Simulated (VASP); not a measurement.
A run of VASP 6.6.1:

The input POSCAR:

```
WI
1.0
    0.0000000000      3.1794001900      3.1794001900
    3.1794001900      0.0000000000      3.1794001900
    3.1794001900      3.1794001900      0.0000000000
W I
1 1
Direct
    0.0000000000      0.0000000000      0.0000000000
    0.2500000000      0.2500000000      0.2500000000
```

File INCAR.step1:

```
SYSTEM = WI
  PREC = Accurate
  ENCUT = 550
  ISMEAR = 1
  SIGMA = 0.05
  LREAL = .FALSE.
  LASPH = .TRUE.
  NELM = 120
  NBANDS = 18
  GGA = PE
  ALGO = Normal
  EDIFF = 1E-5
  LWAVE = .TRUE.
  LCHARG = .FALSE.
  GGA_COMPAT = .FALSE.
```

Contents of INCAR.step2:

```
SYSTEM = WI
  PREC = Accurate
  ENCUT = 550
  EDIFF = 1E-6
  ISMEAR = 1
  SIGMA = 0.05
  LREAL = .FALSE.
  LASPH = .TRUE.
  NELM = 120
  ALGO = Normal
  ISIF = 2
  LWAVE = .FALSE.
  LCHARG = .FALSE.
  METAGGA = R2SCAN
  LMIXTAU = .TRUE.
  NBANDS = 18
  ISTART = 1
  GGA_COMPAT = .FALSE.
```

File KPOINTS:

```
regular mesh
0
G
  5 5 5
  0 0 0
```

Potentials or basis: VASP PAW PBE potentials, release 64 (W_sv, I).

Command:

```console
$ cat potpaw_PBE.64/W_sv/POTCAR potpaw_PBE.64/I/POTCAR > POTCAR
$ cp INCAR.step1 INCAR
$ mpirun -np 1 vasp_std > vasp.out
$ cp INCAR.step2 INCAR
$ mpirun -np 1 vasp_std > vasp.out
```

Hardware: 1 thread of Intel Xeon 8481C (shared host).

Task: How long does it take, and how much memory?

Result: Wall time 40 s on 1 thread of Intel Xeon 8481C, with other jobs on the host, peak memory 0.22 GiB. Counts: k points 10.
